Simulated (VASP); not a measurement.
Wanted: the native input for a VASP 6.6.1 run.

```yaml
Task: single point
Functional: r2SCAN
Potentials_or_basis: VASP PAW PBE potentials, release 64 (Si)
Cutoff: 520 eV
k_mesh: 8 × 8 × 3
Occupations: gaussian, width 0.05 eV
Spin: no spin polarisation
Dipole_correction: no
Further_INCAR_settings: ALGO = Normal; EDIFF = 1e-07; NBANDS = 21; ISYM = 0
```

Si:

```
Si
1.0
     2.72211   -2.72211    0.00000
     2.72211    0.00000   -2.72211
     7.71263    4.99053    3.62947
Si
6
Direct
  0.57639 0.30558 0.54163
  0.96528 0.86113 0.20830
  0.18751 0.75002 0.87497
  0.53473 0.13891 0.79163
  0.92362 0.69447 0.45830
  0.31251 0.25002 0.12497
```

This cell differs from its parent crystal: the part above a cut slid along it.

The input as run:

POSCAR

```
Si
1.0
    2.7221053412     -2.7221053412      0.0000000000
    2.7221053412      0.0000000000     -2.7221053412
    7.7126318001      4.9905264589      3.6294737883
Si
6
Direct
    0.5763944444      0.3055777778      0.5416333333
    0.9652833333     -0.1388666667      0.2083000000
    0.1875055556     -0.2499777778      0.8749666667
    0.5347277778      0.1389111111      0.7916333333
    0.9236166667      0.6944666667      0.4583000000
    0.3125055556      0.2500222222      0.1249666667
```

INCAR.step1

```
SYSTEM = Si
PREC = Accurate
ENCUT = 520
ISMEAR = 0
SIGMA = 0.05
LREAL = .False.
LASPH = .True.
NELM = 60
NBANDS = 21
ISYM = 0
GGA = PE
ALGO = Normal
EDIFF = 1E-4
LWAVE = .True.
LCHARG = .False.
```

INCAR.step2

```
SYSTEM = Si
PREC = Accurate
ENCUT = 520
EDIFF = 1E-7
ISMEAR = 0
SIGMA = 0.05
LREAL = .False.
LASPH = .True.
NELM = 60
ALGO = Normal
ISIF = 2
LWAVE = .False.
LCHARG = .True.
METAGGA = R2SCAN
LMIXTAU = .True.
LELF = .True.
LVHAR = .True.
NBANDS = 21
ISYM = 0
ISTART = 1
```

KPOINTS

```
Automatic mesh
0
Gamma
  8 8 3
  0 0 0
```

Potentials or basis: VASP PAW PBE potentials, release 64 (Si).

Launch:

```sh
$ cat potpaw_PBE.64/Si/POTCAR > POTCAR
$ cp INCAR.step1 INCAR
$ mpirun -np 1 vasp_std > vasp.out
$ cp INCAR.step2 INCAR
$ mpirun -np 1 vasp_std > vasp.out
```

It gave:

```
Pressure               : -1.2 GPa
Largest force          : 1.327 eV/Å
Band gap on the k mesh : zero (bands 12 and 13 overlap by 0.29 eV)
```

Caveat: the cell differs from its parent crystal (the part above a cut slid along it); the stress differs along the axes, from -8 to 2 GPa; semilocal functionals underestimate gaps, and a narrow one can read as zero; the PAW data sets were made with another functional, which shifts forces and pressure a little.

Run time: 34 min on 1 thread of Intel Xeon 8259CL (shared host), peak memory 0.38 GiB.
